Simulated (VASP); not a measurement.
GaSb: single point with PBE

The system is GaSb.

```
Ga Sb
1.0
     3.14695    3.14695    0.00000
    -3.14695    3.14695    0.00000
     0.00000    0.00000    5.96687
Ga Sb
2 2
Direct
  0.00000 0.00000 0.00000
  0.50000 0.50000 0.50000
  0.50000 0.00000 0.25000
  0.00000 0.50000 0.75000
```

This cell differs from its parent crystal: uniaxial strain along c: -4.0 %, then relaxed in part.

| Quantity | Value |
| --- | --- |
| Program | VASP 6.6.1 |
| Task | single point |
| Functional | PBE |
| Potentials or basis | VASP PAW PBE potentials, release 64 (Ga_d, Sb) |
| Cutoff | 520 eV |
| k mesh | 12 × 12 × 8 |
| Occupations | gaussian, width 0.1 eV |
| Spin | no spin polarisation |
| Dipole correction | no |
| Further INCAR settings | ALGO = Normal; EDIFF = 1e-06; NBANDS = 26 |

| Item | Value |
| --- | --- |
| Pressure | 0.7 GPa |
| Band gap on the k mesh | 0.20 eV |

Stress tensor (GPa, compression positive):
```
0.08 0.00 0.00
0.00 0.08 0.00
0.00 0.00 2.09
```

Levels at points of the mesh, in eV from the valence-band top:
```tsv
k point	band 14	band 15	band 16	band 17	band 18	band 19	band 20	band 21	band 22	band 23
(0.00, 0.00, 0.00)	-2.65	-2.65	-0.19	-0.08	-0.08	0.20	0.70	1.13	2.71	2.87
(0.50, 0.00, 0.00)	-5.37	-2.89	-2.89	-1.36	-1.36	1.76	1.76	4.60	4.60	4.74
(0.50, 0.50, 0.00)	-6.73	-2.36	-2.36	-2.32	-2.32	1.09	1.09	1.43	1.43	8.33
(0.00, 0.00, 0.50)	-3.89	-1.72	-1.72	-1.72	-1.72	1.04	1.04	2.74	2.74	5.43
(0.50, 0.00, 0.50)	-6.19	-1.27	-1.27	-0.90	-0.90	0.32	0.32	3.63	3.63	3.94
(0.50, 0.50, 0.50)	-6.58	-3.18	-3.18	-2.98	-2.98	3.94	3.94	4.64	4.64	4.74
```

Wall time 14 min on 1 thread of Intel Xeon 8259CL, with other jobs on the host, peak memory 0.48 GiB.

Caveat: the cell differs from its parent crystal (uniaxial strain along c: -4.0 %, then relaxed in part); semilocal functionals underestimate gaps, and a narrow one can read as zero; spin-orbit coupling is left out, which moves the levels of the heavy elements. A k mesh can miss the band edges.
